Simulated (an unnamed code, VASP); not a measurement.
## Two plane-wave programs on Be2Si3

Contents of INCAR:

```
PREC     = Accurate       # precision mode
ENCUT    = 600            # plane-wave cutoff, eV
EDIFF    = 1E-6           # SCF threshold, eV
ISMEAR   = 0              # smearing method
SIGMA    = 0.1            # smearing width, eV
LREAL    = F              # projectors in reciprocal space
LASPH    = T              # aspherical terms in the spheres
NELM     = 60             # most SCF steps
ALGO     = Normal         # electronic algorithm
ISIF     = 3              # what is computed and relaxed
LWAVE    = F              # write WAVECAR
LCHARG   = F              # write CHGCAR
GGA      = PE             # functional
IBRION   = 2              # ionic algorithm
NSW      = 100            # ionic steps
EDIFFG   = -0.01          # ionic threshold
```

File KPOINTS:

```
Automatic mesh
0
Gamma
  12 12 12
```

File POSCAR:

```
Be2Si3
1.0
    1.4741466537      0.8510989673      8.5049647402
   -1.4741466537      0.8510989673      8.5049647402
    0.0000000000     -1.7021979346      8.5049647402
Be Si
2 3
Direct
    0.3982980575      0.3982980575      0.3982980575
    0.6017019425      0.6017019425      0.6017019425
    0.0000000000      0.0000000000      0.0000000000
    0.2031425118      0.2031425118      0.2031425118
    0.7968574882      0.7968574882      0.7968574882
```

Input for the unnamed code:

```yaml
crystal:
  lattice:
    - [1.4741466537, 0.8510989673, 8.5049647402]
    - [-1.4741466537, 0.8510989673, 8.5049647402]
    - [0.0, -1.7021979346, 8.5049647402]
  atoms:
    - { symbol: Be, position: [0.3982980575, 0.3982980575, 0.3982980575] }
    - { symbol: Be, position: [0.6017019425, 0.6017019425, 0.6017019425] }
    - { symbol: Si, position: [0.0, 0.0, 0.0] }
    - { symbol: Si, position: [0.2031425118, 0.2031425118, 0.2031425118] }
    - { symbol: Si, position: [0.7968574882, 0.7968574882, 0.7968574882] }
basis:
  ecutwfc: 420
kpoints:
  mp_grid: { grid: [12, 12, 12] }
hamiltonian:
  xc: pbe
scf:
  occupations: { method: gaussian, width: 0.1 }
output:
  forces: true
  stress: true
  eigenvalues: true
relax:
  adjacent_minimum: "off"
  f_tol: 0.01
  max_steps: 80
  cell: { stress_tol: 0.05 }
```

Alike in both runs: task relaxation of cell and atoms; functional PBE; k mesh 12 × 12 × 12; occupations gaussian, width 0.1 eV; no spin polarisation.

```csv
,VASP,unnamed code
version,VASP 6.6.1,unnamed code
potentials or method,"VASP PAW PBE potentials, release 64 (Be, Si)","scalar-relativistic, plane waves, PAW"
plane-wave cutoff (eV),600,420
valence electrons in the cell,16,16
```

|  | VASP | unnamed code | unnamed code less VASP |
| --- | --- | --- | --- |
| gap on the k mesh at the Fermi level, each at its own relaxed structure (eV) | none | none | - |
| relaxed volume (Å³/atom) | 12.82 | 12.82 | +0.006 |
| relaxed length of the cell vector where the two differ most in proportion (Å) | 8.711 | 8.707 | -0.0033 |

A gap of «none» marks a metal or a gap that the smearing closes.

Time and hardware:

|  | unnamed code | VASP |
| --- | --- | --- |
| wall time | 59 s | not given |
| run on | 1 thread | 1 core |
| processor | Arm Neoverse V1 | AMD EPYC 9R45 (Zen 5) |
| launch command | `dft run input.yaml --threads 1 --pin off --max-ram 2560MiB --backend cpu --events-out ev --progress --plain --runs-dir out` | `mpirun -np 1 vasp_std > vasp.out` |

Each run was timed once on a host shared with other jobs, which can slow it. The unnamed code's time covers its whole relaxation, of 5 steps. The unnamed code was a development build. These times show the scale of the cost.
